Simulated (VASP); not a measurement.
Wanted: the native input for a VASP 6.6.1 run.

```yaml
Task: single point
Functional: LDA
Potentials_or_basis: VASP PAW LDA potentials, release 64 (Rb_sv, Cl)
Cutoff: 500 eV
k_mesh: 6 × 6 × 6
Occupations: gaussian, width 0.01 eV
Spin: no spin polarisation
Dipole_correction: no
Further_INCAR_settings: ALGO = Normal; EDIFF = 1e-06; NBANDS = 15
```

The structure of RbCl lies in POSCAR:

```
RbCl
1.0
    0.0000000000      3.3057264139      3.3057264139
    3.3057264139      0.0000000000      3.3057264139
    3.3057264139      3.3057264139      0.0000000000
Rb Cl
1 1
Direct
    0.0000000000      0.0000000000      0.0000000000
    0.5000000000      0.5000000000      0.5000000000
```

These files were run (other wordings do the same):

INCAR

```
SYSTEM = RbCl
ALGO = Normal ; EDIFF = 1E-6
ENCUT = 500 ; GGA_COMPAT = .FALSE.
ISIF = 2 ; ISMEAR = 0
LASPH = .TRUE. ; LCHARG = .TRUE.
LELF = .TRUE. ; LREAL = .FALSE.
LVHAR = .TRUE. ; LWAVE = .FALSE.
NBANDS = 15 ; NELM = 120
PREC = Accurate ; SIGMA = 0.01
```

KPOINTS

```
k-points
0
G
  6 6 6
  0 0 0
```

Potentials or basis: VASP PAW LDA potentials, release 64 (Rb_sv, Cl).

Launch:

```bash
$ cat potpaw_LDA.64/Rb_sv/POTCAR potpaw_LDA.64/Cl/POTCAR > POTCAR
$ mpirun -np 1 vasp_std > vasp.out
```

It gave:

```
Pressure               : -1.8 GPa
Band gap on the k mesh : 4.52 eV
```

Wall time 21 s on 1 thread of Intel Xeon 8259CL, on a shared host, peak memory 0.17 GiB.
